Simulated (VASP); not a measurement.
**Si8CO16 (a cell with a defect): single point with PBE**

Si8CO16 (a cell with a defect):

```xyz
25
Lattice="0.0000 5.0814 7.0944 5.0814 0.0000 7.0944 5.0814 5.0814 0.0000" Properties=species:S:1:pos:R:3 pbc="T T T"
Si    3.1517    3.5921    3.8891
Si    8.6739    8.6088   10.4182
Si    3.9602    0.8883    5.3288
Si    3.9931    6.2479    5.2020
Si    6.0289    4.0924    8.7939
Si    6.4198    9.0945    8.4487
Si    1.5438    1.6460   -0.1931
Si    6.6057    6.4209    6.9948
O     4.4996    3.7995    2.9246
O     4.4578    3.9013    9.1113
O     5.4969    6.1783    5.8171
O     5.4720    6.3341   12.9022
O     3.3939    4.7333    5.0058
O     9.0433    9.6570   11.6042
O     6.2959    3.0678    7.5833
O     6.7959    8.0160    7.2709
O     1.7228    0.4543    0.9020
O     6.1982    5.6551    8.3713
O     1.7825    3.7710    3.0655
O     7.1433    8.7244    9.8858
O     8.0441    5.8037    6.5858
O     2.9756    6.9976    6.2008
O     3.3147    2.0874    4.4216
O     9.0604    7.0874   10.8957
C     4.5376    3.9044    1.6152
```

```json
{"Program": "VASP 6.6.1", "Task": "single point", "Functional": "PBE", "Potentials or basis": "VASP PAW PBE potentials, release 64 (Si, O, C)", "Cutoff": "520 eV", "k mesh": "1 × 1 × 1, shifted", "Occupations": "fermi-dirac, width 0.01 eV", "Spin": "no spin polarisation"}
```

```json
{
  "Pressure": "2.2 GPa",
  "Largest force": "0.241 eV/Å",
  "Band gap on the k mesh": "1.11 eV"
}
```

Forces in eV/Å, atoms in the order of the input:
```
Si   0.000 -0.012  0.031
Si  -0.001 -0.004  0.018
Si   0.025 -0.017 -0.028
Si   0.037 -0.035 -0.011
Si  -0.005  0.011  0.001
Si  -0.037 -0.008  0.021
Si  -0.030  0.038 -0.006
Si  -0.001  0.003 -0.014
O   -0.051 -0.024  0.199
O    0.001 -0.003  0.007
O   -0.003  0.003  0.019
O    0.006  0.005  0.019
O    0.011  0.025 -0.003
O   -0.004  0.001 -0.011
O    0.018 -0.012  0.007
O    0.005  0.003 -0.003
O   -0.009 -0.001 -0.013
O    0.001 -0.008 -0.006
O    0.002  0.000 -0.019
O   -0.002  0.001 -0.002
O   -0.003  0.000  0.010
O    0.003 -0.014  0.003
O    0.013 -0.020  0.013
O   -0.007  0.014  0.002
C    0.029  0.053 -0.233
```

Stress tensor (GPa, compression positive):
```
 2.89 -0.25 -4.14
-0.25  0.18  0.03
-4.14  0.03  3.42
```

Levels at points of the mesh, in eV from the valence-band top:
```tsv
k point	band 62	band 63	band 64	band 65	band 66	band 67	band 68	band 69	band 70	band 71
(0.25, 0.25, 0.25)	-3.57	-3.47	-3.38	-3.27	0.00	1.12	3.01	4.79	4.95	5.27
```

Wall time 7.2 min on 1 thread of Intel Xeon 8481C, with other jobs on the host, peak memory 0.62 GiB.
